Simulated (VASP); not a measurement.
# Ti4H (P4mm) in VASP: single point with PBE

Aim: the single point of Ti4H with PBE.

Program: VASP 6.6.1. These are calculated values, not measurements. Logs are shortened: lines on timing, memory, paths and dates and some standing lists are left out, and cuts for length are marked.

**1. The cell of the first run**

Symmetry: P4mm, No. 99, tetragonal system. The conventional cell has a = 4.834 Å, b = 4.834 Å, c = 3.053 Å, α = 90.00°, β = 90.00°, γ = 90.00°. Ti (site symmetry m) has 3 Ti at 1.90 to 2.14 Å within 2.5 Å. H (site symmetry 4mm) has 16 Ti at 2.74 to 3.54 Å and 2 H at 3.05 Å within 3.6 Å.

The cell was generated, and may not be a known phase.

**2. Single point, PBE**

The input, INCAR:

```
PREC = Accurate
ENCUT = 500
EDIFF = 1E-6
ISMEAR = 0
SIGMA = 0.1
LREAL = F
LASPH = T
NELM = 120
ALGO = Normal
ISIF = 2
LWAVE = F
LCHARG = T
GGA = PE
LELF = T
LVHAR = T
NBANDS = 32
GGA_COMPAT = F
```

The input, KPOINTS:

```
Automatic mesh
0
Gamma
  4 4 6
```

The input, POSCAR:

```
Ti4H
1.0
    4.8337392600      0.0000000000      0.0000000000
    0.0000000000      4.8337392600      0.0000000000
    0.0000000000      0.0000000000      3.0531821500
Ti H
4 1
Direct
    0.7217625400      0.0000000000      0.7838054700
    0.2782374600      0.0000000000      0.7838054700
    0.0000000000      0.7217625400      0.7838054700
    0.0000000000      0.2782374600      0.7838054700
    0.5000000000      0.5000000000      0.0137604800
```

Potentials or basis: VASP PAW PBE potentials, release 64 (Ti_sv, H).

Launch:

```console
$ cat potpaw_PBE.64/Ti_sv/POTCAR potpaw_PBE.64/H/POTCAR > POTCAR
$ mpirun -np 1 vasp_std > vasp.out
```

OUTCAR:

```text
PREC = Accurate
   ENCUT = 500
   EDIFF = 1E-6
   ISMEAR = 0
   LREAL = F
   LASPH = T
   NELM = 120
   ISIF = 2
   GGA = PE

 ion  position               nearest neighbor table
   1  0.722  0.000  0.784-   3 1.90   4 1.90   2 2.14   2 2.69
   2  0.278  0.000  0.784-   3 1.90   4 1.90   1 2.14   1 2.69
   3  0.000  0.722  0.784-   1 1.90   2 1.90   4 2.14   4 2.69
   4  0.000  0.278  0.784-   1 1.90   2 1.90   3 2.14   3 2.69
   5  0.500  0.500  0.014-

  LATTYP: Found a simple tetragonal cell.
 ALAT       =     4.8337392600
 C/A-ratio  =     0.6316398105

  Lattice vectors:

 A1 = (   4.8337392600,   0.0000000000,   0.0000000000)
 A2 = (   0.0000000000,   4.8337392600,   0.0000000000)
 A3 = (   0.0000000000,   0.0000000000,   3.0531821500)

Analysis of symmetry for initial positions (statically):
=====================================================================
 Subroutine PRICEL returns:
 Original cell was already a primitive cell.

 Routine SETGRP: Setting up the symmetry group for a
 simple tetragonal supercell.

 Subroutine GETGRP returns: Found  8 space group operations
 (whereof  8 operations were pure point group operations)
 out of a pool of 16 trial point group operations.

The static configuration has the point symmetry C_4v.

Analysis of symmetry for dynamics (positions and initial velocities):
=====================================================================
 Subroutine PRICEL returns:
 Original cell was already a primitive cell.

 Routine SETGRP: Setting up the symmetry group for a
 simple tetragonal supercell.

 Subroutine GETGRP returns: Found  8 space group operations
 (whereof  8 operations were pure point group operations)
 out of a pool of 16 trial point group operations.

The dynamic configuration has the point symmetry C_4v.

 Subroutine INISYM returns: Found  8 space group operations
 (whereof  8 operations are pure point group operations),
 and found     1 'primitive' translations

----------------------------------------------------------------------------------------

                                     Primitive cell

  volume of cell :      71.3377

  direct lattice vectors                    reciprocal lattice vectors
     4.833739260  0.000000000  0.000000000     0.206879177  0.000000000  0.000000000
     0.000000000  4.833739260  0.000000000     0.000000000  0.206879177  0.000000000
     0.000000000  0.000000000  3.053182150     0.000000000  0.000000000  0.327527134

  length of vectors
     4.833739260  4.833739260  3.053182150     0.206879177  0.206879177  0.327527134

  position of ions in fractional coordinates (direct lattice)
     0.721762540  0.000000000  0.783805470
     0.278237460  0.000000000  0.783805470
     0.000000000  0.721762540  0.783805470
     0.000000000  0.278237460  0.783805470
     0.500000000  0.500000000  0.013760480

  ion indices of the primitive-cell ions
   primitive index   ion index
                 1           1
                 2           2
                 3           3
                 4           4
                 5           5

----------------------------------------------------------------------------------------

 KPOINTS: Automatic mesh

Automatic generation of k-mesh.
 Grid dimensions read from file:
 generate k-points for:    4    4    6

 Generating k-lattice:

  Cartesian coordinates                     Fractional coordinates (reciprocal lattice)
     0.051719794  0.000000000  0.000000000     0.250000000  0.000000000  0.000000000
     0.000000000  0.051719794  0.000000000     0.000000000  0.250000000  0.000000000
     0.000000000  0.000000000  0.054587856     0.000000000  0.000000000  0.166666667

  Length of vectors
     0.051719794  0.051719794  0.054587856

  Shift w.r.t. Gamma in fractional coordinates (k-lattice)
     0.000000000  0.000000000  0.000000000

 Subroutine IBZKPT returns following result:
 ===========================================

 Found     24 irreducible k-points:

 Following reciprocal coordinates:
            Coordinates               Weight
  0.000000  0.000000  0.000000      1.000000
  0.250000  0.000000  0.000000      4.000000
  0.500000  0.000000  0.000000      2.000000
  0.250000  0.250000  0.000000      4.000000
  0.500000  0.250000  0.000000      4.000000
  0.500000  0.500000  0.000000      1.000000
[... 16 lines left out ...]
  0.500000  0.250000  0.500000      4.000000
  0.500000  0.500000  0.500000      1.000000
   k-points           NKPTS =     24   k-points in BZ     NKDIM =     24   number of bands    NBANDS=     32
   number of dos      NEDOS =    301   number of ions     NIONS =      5
   total plane-waves  NPLWV =  31104
   dimension x,y,z NGX =    36 NGY =   36 NGZ =   24
   dimension x,y,z NGXF=    72 NGYF=   72 NGZF=   48
   ions per type =               4   1
   NGX,Y,Z   is equivalent  to a cutoff of  12.38, 12.38, 13.07 a.u.
   NGXF,Y,Z  is equivalent  to a cutoff of  24.76, 24.76, 26.14 a.u.
 SYSTEM =  unknown system
   PREC   = accura    normal or accurate (medium, high low for compatibility)
   ISTART =      0    job   : 0-new  1-cont  2-samecut
   ICHARG =      2    charge: 1-file 2-atom 10-const
   ISPIN  =      1    spin polarized calculation?
   LNONCOLLINEAR =      F non collinear calculations
   LSORBIT =      F    spin-orbit coupling
   LASPH  =      T    aspherical Exc in radial PAW
   ENCUT  =  500.0 eV  36.75 Ry    6.06 a.u.   8.81  8.81  5.57*2*pi/ulx,y,z
   NELM   =    120;   NELMIN=  2; NELMDL= -5     # of ELM steps
   EDIFF  = 0.1E-05   stopping-criterion for ELM
   LREAL  =      F    real-space projection
   EDIFFG = 0.1E-04   stopping-criterion for IOM
   NSW    =      0    number of steps for IOM
   IBRION =     -1    ionic relax: 0-MD 1-quasi-New 2-CG
   NFREE  =      0    steps in history (QN), initial steepest desc. (CG)
   ISIF   =      2    stress and relaxation
   ISYM   =      2    0-nonsym 1-usesym 2-fastsym
   POTIM  = 0.5000    time-step for ionic-motion
   TEBEG  =    0.0;   TEEND  =   0.0 temperature during run
   PSTRESS=    0.0 pullay stress
   NELECT =      49.0000    total number of electrons
   NUPDOWN=      -1.0000    fix difference up-down
   EMIN   =  10.00;   EMAX   =-10.00  energy-range for DOS
   EFERMI =   0.00;   METHOD = LEGACY
   ISMEAR =     0;   SIGMA  =   0.10  broadening in eV -4-tet -1-fermi 0-gaus
   EFERMI_NEDOS =   21; number of points for ismear=-14 and -15
   IALGO  =     38    algorithm
   IMIX   =      4    mixing-type and parameters
     AMIX     =   0.40;   BMIX     =  1.00
     AMIX_MAG =   1.60;   BMIX_MAG =  1.00
  volume/ion in A,a.u.               =      14.27        96.28
  Fermi-wavevector in a.u.,A,eV,Ry     =   1.444443  2.729602 28.387416  2.086416
  Thomas-Fermi vector in A             =   2.562738
   LORBIT       =      0    0 simple, 1 ext, 2 COOP (PROOUT), +10 PAW based schemes
   GGA     = PE    functional components
   LHFCALC =     F    Hartree Fock is set to
   AEXX    =    0.0000 exact exchange contribution
   IVDW    =     0    specifies the selected vdW correction
   LEPSILON=     F    determine dielectric tensor
   LRPA    =     F    only Hartree local field effects (RPA)
 non-spin polarized calculation
 Gauss-broadening in eV      SIGMA  =   0.10
  energy-cutoff  :      500.00
  volume of cell :       71.34
 maximum number of plane-waves:      1839
 NGX is ok and might be reduce to    36

 number of electron      48.9999990 magnetization

 Free energy of the ion-electron system (eV)
  ---------------------------------------------------
  ext. energy  EPLUGINS =         0.00000000
  ---------------------------------------------------
  free energy    TOTEN  =       -20.87146684 eV

  energy without entropy =      -20.82752811  energy(sigma->0) =      -20.84949748

 E-fermi :   7.3911     XC(G=0): -11.0418

 val. band max:        7.3824720803   @ k =   0.2500   0.0000   0.0000
 cond. band min:       7.3924579503   @ k =   0.2500   0.2500   0.1667
 fundamental gap:      0.0099858700
 Fermi energy:         7.3910842364

 k-point     1 :       0.0000    0.0000    0.0000
  band No.  band energies     occupation
      1     -50.1389      2.00000
      2     -48.5288      2.00000
      3     -48.5288      2.00000
      4     -47.7701      2.00000
      5     -28.6161      2.00000
      6     -27.5843      2.00000
[... 24 lines left out ...]
     31       9.0745      0.00000
     32       9.6708      0.00000

 k-point     2 :       0.2500    0.0000    0.0000
  band No.  band energies     occupation
      1     -50.0714      2.00000
      2     -48.7458      2.00000
      3     -48.5287      2.00000
      4     -47.6178      2.00000
      5     -28.3792      2.00000
      6     -27.6434      2.00000
[... 24 lines left out ...]
     31       9.5032      0.00000
     32       9.5413      0.00000

 k-point     3 :       0.5000    0.0000    0.0000
  band No.  band energies     occupation
      1     -49.9890      2.00000
      2     -48.9371      2.00000
      3     -48.5286      2.00000
      4     -47.5059      2.00000
      5     -27.8963      2.00000
      6     -27.6960      2.00000
[... 24 lines left out ...]
     31       9.6391      0.00000
     32      10.3759      0.00000

 k-point     4 :       0.2500    0.2500    0.0000
  band No.  band energies     occupation
      1     -49.9996      2.00000
      2     -48.7727      2.00000
      3     -48.7070      2.00000
      4     -47.4809      2.00000
      5     -28.1666      2.00000
      6     -27.6986      2.00000
[... 24 lines left out ...]
     31       9.4449      0.00000
     32      10.1928      0.00000

 k-point     5 :       0.5000    0.2500    0.0000
  band No.  band energies     occupation
      1     -49.9102      2.00000
      2     -48.9370      2.00000
      3     -48.7347      2.00000
      4     -47.3749      2.00000
      5     -27.7560      2.00000
      6     -27.7186      2.00000
[... 584 lines left out ...]
     31      11.3489      0.00000
     32      12.2697      0.00000

 k-point    22 :       0.2500    0.2500    0.5000
  band No.  band energies     occupation
      1     -49.9731      2.00000
      2     -48.7499      2.00000
      3     -48.6846      2.00000
      4     -47.4616      2.00000
      5     -28.1331      2.00000
      6     -27.6687      2.00000
[... 24 lines left out ...]
     31      10.3315      0.00000
     32      11.9635      0.00000

 k-point    23 :       0.5000    0.2500    0.5000
  band No.  band energies     occupation
      1     -49.8842      2.00000
      2     -48.9133      2.00000
      3     -48.7121      2.00000
      4     -47.3562      2.00000
      5     -27.7251      2.00000
      6     -27.6878      2.00000
[... 24 lines left out ...]
     31      10.7741      0.00000
     32      12.0010      0.00000

 k-point    24 :       0.5000    0.5000    0.5000
  band No.  band energies     occupation
      1     -49.7828      2.00000
      2     -48.9132      2.00000
      3     -48.9132      2.00000
      4     -47.2527      2.00000
      5     -27.7701      2.00000
      6     -27.4169      2.00000
[... 24 lines left out ...]
     31      11.4216      0.00000
     32      11.6620      0.00000

------------------------ aborting loop because EDIFF is reached ----------------------------------------

  FORCE on cell =-STRESS in cart. coord.  units (eV):
  Direction    XX          YY          ZZ          XY          YZ          ZX
  --------------------------------------------------------------------------------------
  -------------------------------------------------------------------------------------
  Total       25.7465164     25.7465164     -3.8321031      0.0000000      0.0000000      0.0000000
  in kB      578.2423591    578.2423591    -86.0654032      0.0000000      0.0000000      0.0000000
  external PRESSURE =     356.8064384 kB  Pullay stress =       0.0000000 kB

 VOLUME and BASIS-vectors are now :
 -----------------------------------------------------------------------------
  energy-cutoff  :      500.00
  volume of cell :       71.34
      direct lattice vectors                 reciprocal lattice vectors
     4.833739260  0.000000000  0.000000000     0.206879177  0.000000000  0.000000000
     0.000000000  4.833739260  0.000000000     0.000000000  0.206879177  0.000000000
     0.000000000  0.000000000  3.053182150     0.000000000  0.000000000  0.327527134

 POSITION                                       TOTAL-FORCE (eV/Angst)
 -----------------------------------------------------------------------------------
      3.48881      0.00000      2.39310        -6.742882      0.000000      0.143269
      1.34493      0.00000      2.39310         6.742882      0.000000      0.143269
      0.00000      3.48881      2.39310        -0.000000     -6.742882      0.143269
      0.00000      1.34493      2.39310        -0.000000      6.742882      0.143269
      2.41687      2.41687      0.04201        -0.000000      0.000000     -0.573074
 -----------------------------------------------------------------------------------
    total drift:                               -0.000000      0.000000      0.000866

  FREE ENERGIE OF THE ION-ELECTRON SYSTEM (eV)
  ---------------------------------------------------
  free  energy   TOTEN  =       -20.8714668385 eV

  energy  without entropy=      -20.8275281135  energy(sigma->0) =      -20.84949748
```

Run time: 60 s. Hardware: 1 thread of Intel Xeon 8481C, shared host; peak memory 0.19 GiB.

What came out:

```
Free energy            : -20.8715 eV
Pressure               : 35.7 GPa
Largest force          : 6.744 eV/Å
Band gap on the k mesh : zero (an odd number of electrons rules out a gap without spin polarisation)
```

Forces on the atoms (eV/Å):
```
Ti  -6.743  0.000  0.143
Ti   6.743  0.000  0.143
Ti   0.000 -6.743  0.143
Ti   0.000  6.743  0.143
H    0.000  0.000 -0.573
```

Caveat: atoms lie so close that the PAW spheres overlap strongly, which falsifies energies and pressures; the stress differs along the axes, from -9 to 58 GPa; forces of over 1 eV/Å act on the atoms, so gaps and moduli don't describe the material at rest.
